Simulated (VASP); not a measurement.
# Ni (Fm-3m) in VASP: single point with r2SCAN

Aim: the single point of Ni with r2SCAN.

Everything below comes from runs of VASP 6.6.1. Logs are shortened: lines on timing, memory, paths and dates and some standing lists are left out, and cuts for length are marked.

**1. The cell of the first run**

Symmetry: Fm-3m, No. 225, cubic system. Conventional cell: a = 3.535 Å, b = 3.535 Å, c = 3.535 Å, α = 90.00°, β = 90.00°, γ = 90.00°. Within 3.3 Å of Ni (site symmetry m-3m) lie 12 Ni at 2.50 Å.

**2. Single point, r2SCAN**

File POSCAR:

```
Ni
1.0
   -1.7673000000     -3.5346000000     -1.7673000000
   -1.7673000000      0.0000000000     -1.7673000000
    1.7673000000      0.0000000000     -1.7673000000
Ni
2
Direct
    0.0000000000      0.0000000000      0.0000000000
    0.5000000000      0.0000000000      0.5000000000
```

File INCAR.step1:

```
  PREC = Accurate
  ENCUT = 520
  ISMEAR = -1
  SIGMA = 0.1
  LREAL = F
  LASPH = T
  NELM = 100
  ISYM = 0
  NBANDS = 17
  GGA = PE
  ALGO = Normal
  EDIFF = 1E-4
  LWAVE = T
  LCHARG = F
```

File INCAR.step2:

```
  PREC = Accurate
  ENCUT = 520
  EDIFF = 1E-7
  ISMEAR = -1
  SIGMA = 0.1
  LREAL = F
  LASPH = T
  NELM = 100
  ALGO = Normal
  ISIF = 2
  LWAVE = F
  LCHARG = F
  METAGGA = R2SCAN
  LMIXTAU = T
  ISYM = 0
  NBANDS = 17
  ISTART = 1
```

File KPOINTS:

```
Automatic mesh
0
Gamma
  8 14 11
```

Potentials or basis: VASP PAW PBE potentials, release 64 (Ni).

Launch:

```
$ cat potpaw_PBE.64/Ni/POTCAR > POTCAR
$ cp INCAR.step1 INCAR
$ mpirun -np 1 vasp_std > vasp.out
$ cp INCAR.step2 INCAR
$ mpirun -np 1 vasp_std > vasp.out
```

OUTCAR:

```text
PREC = Accurate
   ENCUT = 520
   EDIFF = 1E-7
   ISMEAR = -1
   LREAL = F
   LASPH = T
   NELM = 100
   ISIF = 2
   METAGGA = R2SCAN
   ISYM = 0
   ISTART = 1

 ion  position               nearest neighbor table
   1  0.000  0.000  0.000-   2 2.50   2 2.50   2 2.50   2 2.50   2 2.50   2 2.50   2 2.50   2 2.50

   2  0.500  0.000  0.500-   1 2.50   1 2.50   1 2.50   1 2.50   1 2.50   1 2.50   1 2.50   1 2.50

IMPORTANT INFORMATION: All symmetrisations will be switched off!
NOSYMM: (Re-)initialisation of all symmetry stuff for point group C_1.

----------------------------------------------------------------------------------------

                                     Primitive cell

  volume of cell :      22.0796

  direct lattice vectors                    reciprocal lattice vectors
    -1.767300000 -3.534600000 -1.767300000     0.000000000 -0.282917445  0.000000000
    -1.767300000  0.000000000 -1.767300000    -0.282917445  0.282917445 -0.282917445
     1.767300000  0.000000000 -1.767300000     0.282917445  0.000000000 -0.282917445

  length of vectors
     4.328983222  2.499339629  2.499339629     0.282917445  0.490027389  0.400105687

  position of ions in fractional coordinates (direct lattice)
     0.000000000  0.000000000  0.000000000
     0.500000000  0.000000000  0.500000000

  ion indices of the primitive-cell ions
   primitive index   ion index
                 1           1
                 2           2

----------------------------------------------------------------------------------------

 KPOINTS: Automatic mesh

Automatic generation of k-mesh.
 Grid dimensions read from file:
 generate k-points for:    8   14   11

 Generating k-lattice:

  Cartesian coordinates                     Fractional coordinates (reciprocal lattice)
     0.000000000 -0.035364681  0.000000000     0.125000000  0.000000000  0.000000000
    -0.020208389  0.020208389 -0.020208389     0.000000000  0.071428571  0.000000000
     0.025719768  0.000000000 -0.025719768     0.000000000  0.000000000  0.090909091

  Length of vectors
     0.035364681  0.035001956  0.036373244

  Shift w.r.t. Gamma in fractional coordinates (k-lattice)
     0.000000000  0.000000000  0.000000000

 -----------------------------------------------------------------------------
|                                                                             |
|           W    W    AA    RRRRR   N    N  II  N    N   GGGG   !!!           |
|           W    W   A  A   R    R  NN   N  II  NN   N  G    G  !!!           |
|           W    W  A    A  R    R  N N  N  II  N N  N  G       !!!           |
|           W WW W  AAAAAA  RRRRR   N  N N  II  N  N N  G  GGG   !            |
|           WW  WW  A    A  R   R   N   NN  II  N   NN  G    G                |
|           W    W  A    A  R    R  N    N  II  N    N   GGGG   !!!           |
|                                                                             |
|     Your reciprocal lattice and k-lattice belong to different lattice       |
|     classes:                                                                |
|                                                                             |
|        The reciprocal lattice is simple tetragonal,                         |
|        whereas your k-lattice is simple monoclinic.                         |
|                                                                             |
|     Results are often still useful ...                                      |
|                                                                             |
 -----------------------------------------------------------------------------

 WARNING: IBZKPT: internal override: KBLOWUP is changed to .FALSE.
      ... skipping the blow-up phase ...

 Subroutine IBZKPT returns following result:
 ===========================================

 Found    618 irreducible k-points:

 Following reciprocal coordinates:
            Coordinates               Weight
  0.000000  0.000000  0.000000      1.000000
  0.125000  0.000000  0.000000      2.000000
  0.250000  0.000000  0.000000      2.000000
  0.375000  0.000000  0.000000      2.000000
  0.500000  0.000000  0.000000      1.000000
  0.000000  0.071429  0.000000      2.000000
[... 16 lines left out ...]
  0.125000  0.214286  0.000000      2.000000
  0.250000  0.214286  0.000000      2.000000
 [... further k-points ...]
   k-points           NKPTS =    618   k-points in BZ     NKDIM =    618   number of bands    NBANDS=     17
   number of dos      NEDOS =    301   number of ions     NIONS =      2
   total plane-waves  NPLWV =  12800
   dimension x,y,z NGX =    32 NGY =   20 NGZ =   20
   dimension x,y,z NGXF=    64 NGYF=   40 NGZF=   40
   ions per type =               2
   NGX,Y,Z   is equivalent  to a cutoff of  12.29, 13.30, 13.30 a.u.
   NGXF,Y,Z  is equivalent  to a cutoff of  24.58, 26.61, 26.61 a.u.
 SYSTEM =  unknown system
   PREC   = accura    normal or accurate (medium, high low for compatibility)
   ISTART =      1    job   : 0-new  1-cont  2-samecut
   ICHARG =      0    charge: 1-file 2-atom 10-const
   ISPIN  =      1    spin polarized calculation?
   LNONCOLLINEAR =      F non collinear calculations
   LSORBIT =      F    spin-orbit coupling
   LASPH  =      T    aspherical Exc in radial PAW
   ENCUT  =  520.0 eV  38.22 Ry    6.18 a.u.   8.05  4.65  4.65*2*pi/ulx,y,z
   NELM   =    100;   NELMIN=  2; NELMDL=  0     # of ELM steps
   EDIFF  = 0.1E-06   stopping-criterion for ELM
   LREAL  =      F    real-space projection
   EDIFFG = 0.1E-05   stopping-criterion for IOM
   NSW    =      0    number of steps for IOM
   IBRION =     -1    ionic relax: 0-MD 1-quasi-New 2-CG
   NFREE  =      0    steps in history (QN), initial steepest desc. (CG)
   ISIF   =      2    stress and relaxation
   ISYM   =      0    0-nonsym 1-usesym 2-fastsym
   POTIM  = 0.5000    time-step for ionic-motion
   TEBEG  =    0.0;   TEEND  =   0.0 temperature during run
   PSTRESS=    0.0 pullay stress
   NELECT =      20.0000    total number of electrons
   NUPDOWN=      -1.0000    fix difference up-down
   EMIN   =  10.00;   EMAX   =-10.00  energy-range for DOS
   EFERMI =   0.00;   METHOD = LEGACY
   ISMEAR =    -1;   SIGMA  =   0.10  broadening in eV -4-tet -1-fermi 0-gaus
   EFERMI_NEDOS =   21; number of points for ismear=-14 and -15
   IALGO  =     38    algorithm
   IMIX   =      4    mixing-type and parameters
     AMIX     =   0.40;   BMIX     =  1.00
     AMIX_MAG =   1.60;   BMIX_MAG =  1.00
  volume/ion in A,a.u.               =      11.04        74.50
  Fermi-wavevector in a.u.,A,eV,Ry     =   1.583998  2.993322 34.137682  2.509049
  Thomas-Fermi vector in A             =   2.683683
   LORBIT       =      0    0 simple, 1 ext, 2 COOP (PROOUT), +10 PAW based schemes
   METAGGA = R2SCAN    functional components
   LHFCALC =     F    Hartree Fock is set to
   AEXX    =    0.0000 exact exchange contribution
   IVDW    =     0    specifies the selected vdW correction
   LEPSILON=     F    determine dielectric tensor
   LRPA    =     F    only Hartree local field effects (RPA)
 non-spin polarized calculation
  energy-cutoff  :      520.00
  volume of cell :       22.08
 maximum number of plane-waves:       613
   NGX = 17   NGY =  9   NGZ =  9

 number of electron      19.9999987 magnetization

 Free energy of the ion-electron system (eV)
  ---------------------------------------------------
  ext. energy  EPLUGINS =         0.00000000
  ---------------------------------------------------
  free energy    TOTEN  =       -23.70334517 eV

  energy without entropy =      -23.52962983  energy(sigma->0) =      -23.61648750

 E-fermi :   8.7743     XC(G=0): -14.2541

 val. band max:        8.7725002983   @ k =   0.5000  -0.2857   0.4545
 cond. band min:       8.7767164200   @ k =   0.3750   0.2857   0.4545
 fundamental gap:      0.0042161216
 Fermi energy:         8.7743162342

 k-point     1 :       0.0000    0.0000    0.0000
  band No.  band energies     occupation
      1      -0.2838      2.00000
      2       4.4196      2.00000
      3       5.0593      2.00000
      4       6.9277      2.00000
      5       6.9283      2.00000
      6       6.9285      2.00000
[... 9 lines left out ...]
     16      29.1335      0.00000
     17      33.0287      0.00000

 k-point     2 :       0.1250    0.0000    0.0000
  band No.  band energies     occupation
      1      -0.0743      2.00000
      2       4.4209      2.00000
      3       5.1250      2.00000
      4       6.8512      2.00000
      5       6.9857      2.00000
      6       6.9865      2.00000
[... 9 lines left out ...]
     16      29.2024      0.00000
     17      32.9324      0.00000

 k-point     3 :       0.2500    0.0000    0.0000
  band No.  band energies     occupation
      1       0.5407      2.00000
      2       4.3227      2.00000
      3       5.3144      2.00000
      4       6.6345      2.00000
      5       7.1566      2.00000
      6       7.1574      2.00000
[... 9 lines left out ...]
     16      29.4146      0.00000
     17      31.9992      0.00000

 k-point     4 :       0.3750    0.0000    0.0000
  band No.  band energies     occupation
      1       1.5120      2.00000
      2       3.7946      2.00000
      3       5.6038      2.00000
      4       6.3177      2.00000
      5       7.4303      2.00000
      6       7.4311      2.00000
[... 9 lines left out ...]
     16      29.7854      0.00000
     17      31.1233      0.00000
[... 343 lines left out ...]
      1       1.4672      2.00000
      2       4.9705      2.00000
      3       5.5591      2.00000
      4       6.5791      2.00000
      5       7.0925      2.00000
      6       7.1259      2.00000
[... 9 lines left out ...]
     16      27.0052      0.00000
     17      31.1931      0.00000

 k-point    23 :       0.1250    0.2143    0.0000
  band No.  band energies     occupation
      1       1.0112      2.00000
      2       4.9978      2.00000
      3       5.4271      2.00000
      4       6.6114      2.00000
      5       7.1260      2.00000
      6       7.1559      2.00000
[... 9 lines left out ...]
     16      28.0352      0.00000
     17      30.9933      0.00000

 k-point    24 :       0.2500    0.2143    0.0000
  band No.  band energies     occupation
      1       0.9291      2.00000
      2       4.9902      2.00000
      3       5.4061      2.00000
      4       6.6132      2.00000
      5       7.1272      2.00000
      6       7.1691      2.00000
[... 9 lines left out ...]
     16      29.0208      0.00000
     17      30.9136      0.00000

 [... further k-points ...]

------------------------ aborting loop because EDIFF is reached ----------------------------------------

  FORCE on cell =-STRESS in cart. coord.  units (eV):
  Direction    XX          YY          ZZ          XY          YZ          ZX
  --------------------------------------------------------------------------------------
  -------------------------------------------------------------------------------------
  Total       -1.4915889     -1.5257697     -1.4915908      0.0007569      0.0007571     -0.0074189
  in kB     -108.2352930   -110.7155810   -108.2354308      0.0549271      0.0549369     -0.5383439
  external PRESSURE =    -109.0621016 kB  Pullay stress =       0.0000000 kB

 VOLUME and BASIS-vectors are now :
 -----------------------------------------------------------------------------
  energy-cutoff  :      520.00
  volume of cell :       22.08
      direct lattice vectors                 reciprocal lattice vectors
    -1.767300000 -3.534600000 -1.767300000     0.000000000 -0.282917445  0.000000000
    -1.767300000  0.000000000 -1.767300000    -0.282917445  0.282917445 -0.282917445
     1.767300000  0.000000000 -1.767300000     0.282917445  0.000000000 -0.282917445

 POSITION                                       TOTAL-FORCE (eV/Angst)
 -----------------------------------------------------------------------------------
      0.00000      0.00000      0.00000        -0.000000      0.000000      0.000000
      0.00000     -1.76730     -1.76730         0.000000     -0.000000     -0.000000
 -----------------------------------------------------------------------------------
    total drift:                                0.000000      0.000000     -0.000000

  FREE ENERGIE OF THE ION-ELECTRON SYSTEM (eV)
  ---------------------------------------------------
  free  energy   TOTEN  =       -23.7033451664 eV

  energy  without entropy=      -23.5296298263  energy(sigma->0) =      -23.61648750
```

It took 6.8 min on 1 thread of Intel Xeon 6975P-C, shared host; peak memory 0.3 GiB.

What came out:

```yaml
Free_energy: -23.7033 eV
Pressure: -10.9 GPa
Band_gap_on_the_k_mesh: zero (band 10 reaches 8.94 eV, above the bottom of band 11 at 8.18 eV)
```

Levels at points of the mesh, in eV from the Fermi level:
```csv
k point,band 7,band 8,band 9,band 10,band 11,band 12,band 13,band 14
"(0.00, 0.00, 0.00)",-0.83,-0.83,-0.11,0.17,0.17,2.72,9.76,15.64
"(0.50, 0.00, 0.00)",-0.99,-0.99,-0.99,-0.99,-0.48,-0.48,20.18,20.18
"(0.00, 0.50, 0.00)",-0.13,-0.13,-0.05,-0.05,-0.05,-0.05,6.24,6.24
"(0.50, 0.50, 0.00)",-1.27,-1.27,-0.77,-0.77,1.45,1.45,12.11,12.11
```

Caveat: the PAW data sets were made with another functional, which shifts forces and pressure a little; the run has no spin polarisation. Spin polarisation is off, so any magnetic state and its effect on volume and gap are missing.
